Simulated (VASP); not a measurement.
Write the native input for VASP 6.6.1 that does the following.

| Item | Value |
| --- | --- |
| Task | single point |
| Functional | r2SCAN |
| Potentials or basis | VASP PAW PBE potentials, release 64 (Al, Cu) |
| Cutoff | 520 eV |
| k mesh | 6 × 6 × 6 |
| Occupations | gaussian, width 0.1 eV |
| Spin | no spin polarisation |
| Dipole correction | no |
| Further INCAR settings | LREAL = Auto; ALGO = Normal; EDIFF = 1e-06; NBANDS = 110 |

The system is AlCu4.

```
Al Cu
1.0
     6.30791    0.00000    0.00000
     0.00000    6.30791    0.00000
     0.00000    0.00000    6.30791
Al Cu
4 16
Direct
  0.43980 0.93980 0.56020
  0.93980 0.56020 0.43980
  0.56020 0.43980 0.93980
  0.06020 0.06020 0.06020
  0.80857 0.30857 0.19143
  0.30857 0.19143 0.80857
  0.19143 0.80857 0.30857
  0.69143 0.69143 0.69143
  0.04775 0.87537 0.70076
  0.29924 0.54775 0.62463
  0.37537 0.79924 0.95225
  0.54775 0.62463 0.29924
  0.79924 0.95225 0.37537
  0.87537 0.70076 0.04775
  0.95225 0.37537 0.79924
  0.70076 0.04775 0.87537
  0.62463 0.29924 0.54775
  0.45225 0.12463 0.20076
  0.20076 0.45225 0.12463
  0.12463 0.20076 0.45225
```

The input as run:

POSCAR

```
AlCu4
1.0
    6.3079109284      0.0000000000      0.0000000000
    0.0000000000      6.3079109284      0.0000000000
    0.0000000000      0.0000000000      6.3079109284
Al Cu
4 16
Direct
    0.4397976377      0.9397976377      0.5602023623
    0.9397976377      0.5602023623      0.4397976377
    0.5602023623      0.4397976377      0.9397976377
    0.0602023623      0.0602023623      0.0602023623
    0.8085690956      0.3085690956      0.1914309044
    0.3085690956      0.1914309044      0.8085690956
    0.1914309044      0.8085690956      0.3085690956
    0.6914309044      0.6914309044      0.6914309044
    0.0477500045      0.8753652214      0.7007554231
    0.2992445769      0.5477500045      0.6246347786
    0.3753652214      0.7992445769      0.9522499955
    0.5477500045      0.6246347786      0.2992445769
    0.7992445769      0.9522499955      0.3753652214
    0.8753652214      0.7007554231      0.0477500045
    0.9522499955      0.3753652214      0.7992445769
    0.7007554231      0.0477500045      0.8753652214
    0.6246347786      0.2992445769      0.5477500045
    0.4522499955      0.1246347786      0.2007554231
    0.2007554231      0.4522499955      0.1246347786
    0.1246347786      0.2007554231      0.4522499955
```

INCAR.step1

```
SYSTEM = AlCu4
  PREC = Accurate
  ENCUT = 520
  ISMEAR = 0
  SIGMA = 0.1
  LREAL = Auto
  LASPH = .TRUE.
  NELM = 100
  NBANDS = 110
  GGA = PE
  ALGO = Normal
  EDIFF = 1E-4
  LWAVE = .TRUE.
  LCHARG = .FALSE.
```

INCAR.step2

```
SYSTEM = AlCu4
  PREC = Accurate
  ENCUT = 520
  EDIFF = 1E-6
  ISMEAR = 0
  SIGMA = 0.1
  LREAL = Auto
  LASPH = .TRUE.
  NELM = 100
  ALGO = Normal
  ISIF = 2
  LWAVE = .FALSE.
  LCHARG = .FALSE.
  METAGGA = R2SCAN
  LMIXTAU = .TRUE.
  NBANDS = 110
  ISTART = 1
```

KPOINTS

```
Automatic mesh
0
G
  6 6 6
  0 0 0
```

Potentials or basis: VASP PAW PBE potentials, release 64 (Al, Cu).

Launch:

```bash
$ cat potpaw_PBE.64/Al/POTCAR potpaw_PBE.64/Cu/POTCAR > POTCAR
$ cp INCAR.step1 INCAR
$ mpirun -np 1 vasp_std > vasp.out
$ cp INCAR.step2 INCAR
$ mpirun -np 1 vasp_std > vasp.out
```

It gave:

```json
{
 "Pressure": "-3.6 GPa",
 "Largest force": "0.016 eV/Å",
 "Band gap on the k mesh": "zero (bands 94 and 95 overlap by 1.06 eV)"
}
```

Caveat: the cell stands under tension; the PAW data sets were made with another functional, which shifts forces and pressure a little.

Run time: 67 min on 1 thread of Oxide Virtual Turin-like Processor (shared host), peak memory 0.6 GiB.
